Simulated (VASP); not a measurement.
BiTe3: relaxation of cell and atoms with PBE

The system is BiTe3.

```xyz
4
Lattice="-3.2249 3.2249 3.2249 3.2249 -3.2249 3.2249 3.2249 3.2249 -3.2249" Properties=species:S:1:pos:R:3 pbc="T T T"
Bi    0.0000    0.0000    0.0000
Te    3.2249    0.0000    0.0000
Te    0.0000    3.2249    0.0000
Te    0.0000    0.0000    3.2249
```

```
Program                : VASP 6.6.1
Task                   : relaxation of cell and atoms
Functional             : PBE
Potentials or basis    : VASP PAW PBE potentials, release 64 (Bi_d, Te)
Cutoff                 : 600 eV
k mesh                 : 8 × 8 × 8
Occupations            : gaussian, width 0.1 eV
Spin                   : no spin polarisation
Dipole correction      : no
Further INCAR settings : ALGO = Normal; EDIFF = 1e-07; IBRION = 2; EDIFFG = -0.001; NSW = 80; ISIF = 3
```

The relaxed volume is 33.51 Å³/atom, the relaxed cell is a = 5.584 Å, b = 5.584 Å, c = 5.584 Å, α = 109.47°, β = 109.47°, γ = 109.47° and the space group after relaxing (to 0.1 Å) is Im-3m (No. 229). The energy gained by relaxing is 0.0 meV/atom and the ionic steps are 3. The pressure after relaxing is 0.0 GPa.

Final structure:
```xyz
4
Lattice="-3.2239 3.2239 3.2239 3.2239 -3.2239 3.2239 3.2239 3.2239 -3.2239" Properties=species:S:1:pos:R:3 pbc="T T T"
Bi    0.0000    0.0000    0.0000
Te    3.2239    0.0000    0.0000
Te    0.0000    3.2239    0.0000
Te    0.0000    0.0000    3.2239
```

Levels at points of the mesh, in eV from the Fermi level:
| k point | band 14 | band 15 | band 16 | band 17 | band 18 | band 19 |
| --- | --- | --- | --- | --- | --- | --- |
| (0.00, 0.00, 0.00) | -4.03 | -4.03 | 1.40 | 1.40 | 1.40 | 2.18 |
| (0.50, 0.00, 0.00) | -2.21 | -2.19 | -1.12 | -0.79 | -0.20 | 0.03 |
| (0.50, 0.50, 0.50) | -2.76 | -2.76 | 2.32 | 2.32 | 2.32 | 3.62 |

Wall time 2.7 min on 1 thread of Intel(R) Xeon(R) Platinum 8259CL CPU @ 2.50GHz (Skylake/Cascade Lake), on a shared host, peak memory 0.38 GiB.

Caveat: the highest band is partly filled, so the run has too few bands; spin-orbit coupling is left out, which moves the levels of the heavy elements.
